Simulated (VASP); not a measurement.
# Pd in VASP: single point with PBE

Aim: the single point of Pd with PBE.

Program: VASP 6.6.1. These are calculated values, not measurements. Logs are shortened: lines on timing, memory, paths and dates and some standing lists are left out, and cuts for length are marked.

## 1. The cell of the first run

The cell holds a sublattice, 1 atom: a = 3.711 Å, b = 3.711 Å, c = 4.820 Å, α = 112.64°, β = 112.64°, γ = 90.00°.

## 2. Single point, PBE

INCAR

```
ALGO = Normal
EDIFF = 1E-6
ENCUT = 400
GGA = PE
GGA_COMPAT = False
ISIF = 2
ISMEAR = 0
LASPH = True
LCHARG = True
LELF = True
LREAL = False
LVHAR = True
LWAVE = False
NBANDS = 11
NELM = 120
PREC = Accurate
SIGMA = 0.1
```

KPOINTS

```
k-points
0
Gamma
  10 10 10
```

POSCAR

```
Pd
1.0
    3.7106528200      0.0000000000      0.0000000000
    0.0000000000      3.7106528200      0.0000000000
   -1.8553264100     -1.8553264100      4.0429793500
Pd
1
Direct
    0.0000000000      0.0000000000      0.0000000000
```

Potentials or basis: VASP PAW PBE potentials, release 64 (Pd).

Command:

```sh
> cat potpaw_PBE.64/Pd/POTCAR > POTCAR
> mpirun -np 1 vasp_std > vasp.out
```

OUTCAR:

```text
EDIFF = 1E-6
   ENCUT = 400
   GGA = PE
   ISIF = 2
   ISMEAR = 0
   LASPH = True
   LREAL = False
   NELM = 120
   PREC = Accurate

 ion  position               nearest neighbor table
   1  0.000  0.000  0.000-

  LATTYP: Found a body centered tetragonal cell.
 ALAT       =     3.7106528200
 C/A-ratio  =     2.1791202498

  Lattice vectors:

 A1 = (   1.8553264100,  -1.8553264100,  -4.0429793500)
 A2 = (  -1.8553264100,   1.8553264100,  -4.0429793500)
 A3 = (   1.8553264100,   1.8553264100,   4.0429793500)

Analysis of symmetry for initial positions (statically):
=====================================================================
 Subroutine PRICEL returns:
 Original cell was already a primitive cell.

 Routine SETGRP: Setting up the symmetry group for a
 body centered tetragonal supercell.

 Subroutine GETGRP returns: Found 16 space group operations
 (whereof 16 operations were pure point group operations)
 out of a pool of 16 trial point group operations.

The static configuration has the point symmetry D_4h.

Analysis of symmetry for dynamics (positions and initial velocities):
=====================================================================
 Subroutine PRICEL returns:
 Original cell was already a primitive cell.

 Routine SETGRP: Setting up the symmetry group for a
 body centered tetragonal supercell.

 Subroutine GETGRP returns: Found 16 space group operations
 (whereof 16 operations were pure point group operations)
 out of a pool of 16 trial point group operations.

The dynamic configuration has the point symmetry D_4h.

 Subroutine INISYM returns: Found 16 space group operations
 (whereof 16 operations are pure point group operations),
 and found     1 'primitive' translations

----------------------------------------------------------------------------------------

                                     Primitive cell

  volume of cell :      55.6676

  direct lattice vectors                    reciprocal lattice vectors
     3.710652820  0.000000000  0.000000000     0.269494358  0.000000000  0.123671173
     0.000000000  3.710652820  0.000000000     0.000000000  0.269494358  0.123671173
    -1.855326410 -1.855326410  4.042979350     0.000000000  0.000000000  0.247342347

  length of vectors
     3.710652820  3.710652820  4.819767028     0.296516050  0.296516050  0.247342347

  position of ions in fractional coordinates (direct lattice)
     0.000000000  0.000000000  0.000000000

  ion indices of the primitive-cell ions
   primitive index   ion index
                 1           1

----------------------------------------------------------------------------------------

 KPOINTS: k-points

Automatic generation of k-mesh.
 Grid dimensions read from file:
 generate k-points for:   10   10   10

 Generating k-lattice:

  Cartesian coordinates                     Fractional coordinates (reciprocal lattice)
     0.026949436  0.000000000  0.012367117     0.100000000  0.000000000  0.000000000
     0.000000000  0.026949436  0.012367117     0.000000000  0.100000000  0.000000000
     0.000000000  0.000000000  0.024734235     0.000000000  0.000000000  0.100000000

  Length of vectors
     0.029651605  0.029651605  0.024734235

  Shift w.r.t. Gamma in fractional coordinates (k-lattice)
     0.000000000  0.000000000  0.000000000

 Subroutine IBZKPT returns following result:
 ===========================================

 Found    102 irreducible k-points:

 Following reciprocal coordinates:
            Coordinates               Weight
  0.000000  0.000000  0.000000      1.000000
  0.100000  0.000000 -0.000000      8.000000
  0.200000  0.000000 -0.000000      8.000000
  0.300000  0.000000 -0.000000      8.000000
  0.400000  0.000000 -0.000000      8.000000
  0.500000  0.000000 -0.000000      4.000000
[... 16 lines left out ...]
  0.300000  0.300000 -0.000000      8.000000
  0.400000  0.300000 -0.000000     16.000000
 [... further k-points ...]
   k-points           NKPTS =    102   k-points in BZ     NKDIM =    102   number of bands    NBANDS=     11
   number of dos      NEDOS =    301   number of ions     NIONS =      1
   total plane-waves  NPLWV =  18432
   dimension x,y,z NGX =    24 NGY =   24 NGZ =   32
   dimension x,y,z NGXF=    48 NGYF=   48 NGZF=   64
   ions per type =               1
   NGX,Y,Z   is equivalent  to a cutoff of  10.75, 10.75, 11.04 a.u.
   NGXF,Y,Z  is equivalent  to a cutoff of  21.51, 21.51, 22.08 a.u.
 SYSTEM =  unknown system
   PREC   = accura    normal or accurate (medium, high low for compatibility)
   ISTART =      0    job   : 0-new  1-cont  2-samecut
   ICHARG =      2    charge: 1-file 2-atom 10-const
   ISPIN  =      1    spin polarized calculation?
   LNONCOLLINEAR =      F non collinear calculations
   LSORBIT =      F    spin-orbit coupling
   LASPH  =      T    aspherical Exc in radial PAW
   ENCUT  =  400.0 eV  29.40 Ry    5.42 a.u.   6.05  6.05  7.86*2*pi/ulx,y,z
   NELM   =    120;   NELMIN=  2; NELMDL= -5     # of ELM steps
   EDIFF  = 0.1E-05   stopping-criterion for ELM
   LREAL  =      F    real-space projection
   EDIFFG = 0.1E-04   stopping-criterion for IOM
   NSW    =      0    number of steps for IOM
   IBRION =     -1    ionic relax: 0-MD 1-quasi-New 2-CG
   NFREE  =      0    steps in history (QN), initial steepest desc. (CG)
   ISIF   =      2    stress and relaxation
   ISYM   =      2    0-nonsym 1-usesym 2-fastsym
   POTIM  = 0.5000    time-step for ionic-motion
   TEBEG  =    0.0;   TEEND  =   0.0 temperature during run
   PSTRESS=    0.0 pullay stress
   NELECT =      10.0000    total number of electrons
   NUPDOWN=      -1.0000    fix difference up-down
   EMIN   =  10.00;   EMAX   =-10.00  energy-range for DOS
   EFERMI =   0.00;   METHOD = LEGACY
   ISMEAR =     0;   SIGMA  =   0.10  broadening in eV -4-tet -1-fermi 0-gaus
   EFERMI_NEDOS =   21; number of points for ismear=-14 and -15
   IALGO  =     38    algorithm
   IMIX   =      4    mixing-type and parameters
     AMIX     =   0.40;   BMIX     =  1.00
     AMIX_MAG =   1.60;   BMIX_MAG =  1.00
  volume/ion in A,a.u.               =      55.67       375.66
  Fermi-wavevector in a.u.,A,eV,Ry     =   0.923721  1.745579 11.609311  0.853260
  Thomas-Fermi vector in A             =   2.049388
   LORBIT       =      0    0 simple, 1 ext, 2 COOP (PROOUT), +10 PAW based schemes
   GGA     = PE    functional components
   LHFCALC =     F    Hartree Fock is set to
   AEXX    =    0.0000 exact exchange contribution
   IVDW    =     0    specifies the selected vdW correction
   LEPSILON=     F    determine dielectric tensor
   LRPA    =     F    only Hartree local field effects (RPA)
 non-spin polarized calculation
 Gauss-broadening in eV      SIGMA  =   0.10
  energy-cutoff  :      400.00
  volume of cell :       55.67
 maximum number of plane-waves:      1024
   NGX = 13   NGY = 13   NGZ = 15

 number of electron      10.0000000 magnetization

 Free energy of the ion-electron system (eV)
  ---------------------------------------------------
  ext. energy  EPLUGINS =         0.00000000
  ---------------------------------------------------
  free energy    TOTEN  =        -2.27369583 eV

  energy without entropy =       -2.25130122  energy(sigma->0) =       -2.26249853

 E-fermi :  -1.2154     XC(G=0):  -6.4176

 val. band max:       -1.2157436034   @ k =  -0.4000   0.4000   0.1000
 cond. band min:      -1.2148149830   @ k =  -0.4000   0.4000   0.0000
 fundamental gap:      0.0009286204
 Fermi energy:        -1.2153668757

 k-point     1 :       0.0000    0.0000    0.0000
  band No.  band energies     occupation
      1      -2.5779      2.00000
      2      -2.0451      2.00000
      3      -1.6834      2.00000
      4      -1.3845      1.98324
      5      -1.3845      1.98324
      6      -1.2758      1.60746
      7       6.6650      0.00000
      8       9.2362      0.00000
      9      10.0162      0.00000
     10      10.0162      0.00000
     11      12.0379      0.00000

 k-point     2 :       0.1000    0.0000   -0.0000
  band No.  band energies     occupation
      1      -2.4449      2.00000
      2      -2.0090      2.00000
      3      -1.6628      2.00000
      4      -1.4144      1.99512
      5      -1.3776      1.97824
      6      -1.2986      1.76065
      7       6.4565      0.00000
      8       8.8253      0.00000
      9       9.6395      0.00000
     10      10.1017      0.00000
     11      10.9335      0.00000

 k-point     3 :       0.2000    0.0000   -0.0000
  band No.  band energies     occupation
      1      -2.1592      2.00000
      2      -1.8085      2.00000
      3      -1.6252      2.00000
      4      -1.4583      1.99941
      5      -1.3662      1.96712
      6      -1.3501      1.94335
      7       5.9761      0.00000
      8       6.9004      0.00000
      9       9.5681      0.00000
     10      10.3456      0.00000
     11      10.8374      0.00000

 k-point     4 :       0.3000    0.0000   -0.0000
  band No.  band energies     occupation
      1      -2.0350      2.00000
      2      -1.6775      2.00000
      3      -1.4563      1.99934
      4      -1.4300      1.99759
      5      -1.3345      1.90789
      6      -1.0899      0.07603
      7       4.6071      0.00000
      8       5.9348      0.00000
      9       8.7076      0.00000
     10      10.7090      0.00000
     11      12.2261      0.00000
[... 239 lines left out ...]
 k-point    22 :      -0.2000    0.2000    0.0000
  band No.  band energies     occupation
      1      -1.7828      2.00000
      2      -1.7386      2.00000
      3      -1.5720      2.00000
      4      -1.5070      1.99996
      5      -1.4546      1.99928
      6      -1.3365      1.91320
      7       7.1487      0.00000
      8       7.4044      0.00000
      9       7.7192      0.00000
     10       9.8032      0.00000
     11       9.8417      0.00000

 k-point    23 :       0.3000    0.3000   -0.0000
  band No.  band energies     occupation
      1      -1.7197      2.00000
      2      -1.6453      2.00000
      3      -1.5472      2.00000
      4      -1.4798      1.99982
      5      -1.4163      1.99550
      6       0.4006      0.00000
      7       4.5756      0.00000
      8       4.8920      0.00000
      9       5.7961      0.00000
     10      10.3187      0.00000
     11      11.3488      0.00000

 k-point    24 :       0.4000    0.3000   -0.0000
  band No.  band energies     occupation
      1      -1.8001      2.00000
      2      -1.6891      2.00000
      3      -1.5080      1.99997
      4      -1.4486      1.99903
      5      -1.3282      1.88952
      6       1.3669      0.00000
      7       3.3892      0.00000
      8       5.0542      0.00000
      9       5.9628      0.00000
     10       9.3977      0.00000
     11      10.7315      0.00000

 [... further k-points ...]
[... 5 lines left out ...]
  --------------------------------------------------------------------------------------
  -------------------------------------------------------------------------------------
  Total       -1.9503866     -1.9503866     -0.9752387      0.0000000      0.0000000     -0.0000000
  in kB      -56.1344037    -56.1344037    -28.0685103      0.0000000      0.0000000     -0.0000000
  external PRESSURE =     -46.7791059 kB  Pullay stress =       0.0000000 kB

 VOLUME and BASIS-vectors are now :
 -----------------------------------------------------------------------------
  energy-cutoff  :      400.00
  volume of cell :       55.67
      direct lattice vectors                 reciprocal lattice vectors
     3.710652820  0.000000000  0.000000000     0.269494358  0.000000000  0.123671173
     0.000000000  3.710652820  0.000000000     0.000000000  0.269494358  0.123671173
    -1.855326410 -1.855326410  4.042979350     0.000000000  0.000000000  0.247342347

 POSITION                                       TOTAL-FORCE (eV/Angst)
 -----------------------------------------------------------------------------------
      0.00000      0.00000      0.00000         0.000000      0.000000      0.000000
 -----------------------------------------------------------------------------------
    total drift:                                0.000000     -0.000000      0.000000

  FREE ENERGIE OF THE ION-ELECTRON SYSTEM (eV)
  ---------------------------------------------------
  free  energy   TOTEN  =        -2.2736958336 eV

  energy  without entropy=       -2.2513012172  energy(sigma->0) =       -2.26249853
```

Run time: 13 s. Hardware: 1 thread of Intel Xeon Platinum 8488C (Sapphire Rapids), shared host; peak memory 0.17 GiB.

What came out:

```
Free energy            : -2.2737 eV
Pressure               : -4.7 GPa
Band gap on the k mesh : zero (band 5 reaches -1.09 eV, above the bottom of band 6 at -1.36 eV)
```
